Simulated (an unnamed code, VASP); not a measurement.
**Two plane-wave programs on AlB2P3**

```
CELL_PARAMETERS angstrom
3.40833 0.00000 0.00000
-1.70416 2.95170 0.00000
0.00000 0.00000 8.61511
ATOMIC_POSITIONS crystal
B 0.00000 0.00000 0.98580
B 0.66667 0.33333 0.68571
Al 0.33333 0.66667 0.33703
P 0.66667 0.33333 0.91393
P 0.33333 0.66667 0.61267
P 0.00000 0.00000 0.21487
```

Alike in both runs: task single point; functional PBE0; k mesh 6 × 6 × 2; no spin polarisation.

|  | VASP | unnamed code |
| --- | --- | --- |
| version | VASP 6.6.1 | unnamed code |
| potentials or method | VASP PAW PBE potentials, release 64 (B, Al, P) | plane waves, PAW |
| plane-wave cutoff (eV) | 520 | 420 |
| occupations | gaussian, width 0.01 eV | fixed |
| valence electrons in the cell | 24 | 24 |

```tsv
	VASP	unnamed code	unnamed code less VASP
gap on the k mesh at the Fermi level (eV)	1.61	1.59	-0.016
pressure (GPa)	-1.5	-1.1	+0.41
traceless stress, the component that is largest in VASP (GPa)	-0.15	-0.06	+0.091
rms of the force components (eV/Å)	0.028	0.031	+0.0025
```

Atom by atom the forces differ by 0.007 eV/Å (rms over components). The unnamed code's warnings: stress exchange threshold loose, stress scf threshold loose.

How long it took:

|  | VASP | unnamed code |
| --- | --- | --- |
| wall time | not given | 36 s |
| run on | 1 core | 4 threads |
| processor | Intel Xeon Platinum 8259CL (Skylake/Cascade Lake) | Arm Neoverse V2 |
| launch command | `mpirun -np 1 vasp_std > vasp.out` | `dft run input.yaml --threads 4 --pin off --max-ram 6451MiB --backend cpu --events-out ev --progress --plain --runs-dir out` |

Each time is that of a single run on a host shared with other jobs, which can slow it. A time includes anything else that the run computed. The unnamed code was a development build.
